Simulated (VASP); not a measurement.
Input of a VASP 6.6.1 run:

File INCAR:

```
PREC     = Accurate       # precision mode
ENCUT    = 520            # plane-wave cutoff, eV
EDIFF    = 1E-6           # SCF threshold, eV
ISMEAR   = 0              # smearing method
SIGMA    = 0.1            # smearing width, eV
LREAL    = F              # projectors in reciprocal space
LASPH    = T              # aspherical terms in the spheres
NELM     = 60             # most SCF steps
ALGO     = Normal         # electronic algorithm
ISIF     = 2              # what is computed and relaxed
LWAVE    = F              # write WAVECAR
LCHARG   = F              # write CHGCAR
LDIPOL   = T            
IDIPOL   = 3            
DIPOL    = 0.5 0.5 0.340
GGA      = PE             # functional
NBANDS   = 67             # bands
```

The input KPOINTS:

```
Automatic mesh
0
Gamma
  7 6 1
```

File POSCAR:

```
Ti9Si
1.0
    4.5793473381      0.0000000000      0.0000000000
   -2.2896736690      4.8731803173      0.0000000000
    0.0000000000      0.0000000000     20.8008028311
Ti Si
9 1
Direct
    0.5259511637      0.0519023274      0.1923002700
    0.8311413964      0.6622827928      0.2107665519
    0.1363316291      0.2726632583      0.2292328340
    0.3570925601      0.7141851202      0.3030979621
    0.6640847992      0.3281368264      0.3193552711
    0.9697449144      0.9393324533      0.3378269322
    0.1905287611      0.3816414126      0.4115069858
    0.5011079414      0.0025593214      0.4254608482
    0.8026484359      0.6055378280      0.4471367238
    0.8026484359      1.1055378280      0.5203915999
```

Potentials or basis: VASP PAW PBE potentials, release 64 (Ti_sv, Si).

Launch:

```console
$ cat potpaw_PBE.64/Ti_sv/POTCAR potpaw_PBE.64/Si/POTCAR > POTCAR
$ mpirun -np 1 vasp_std > vasp.out
```

Question: What does it give for the band gap on the k mesh?

Answer: Zero (bands 56 and 57 overlap by 0.13 eV).

Question: Estimate the largest force.

Answer: 1.276 eV/Å.

Forces on the atoms (eV/Å):
```
Ti  -0.009  0.061  0.053
Ti  -0.014 -0.277  0.473
Ti  -0.030  0.072 -0.194
Ti   0.094  0.151 -0.364
Ti   0.047  0.168 -0.230
Ti  -0.028 -0.198 -0.246
Ti  -0.347 -0.216  0.549
Ti  -0.694 -0.444 -0.762
Ti  -0.136  0.066  0.716
Si   1.117  0.617  0.005
```

The PBE single point behind this (10 atoms in its input) took 33 min of wall time on one MPI rank of Intel Xeon 6975P-C (Granite Rapids). The host was shared with other jobs.
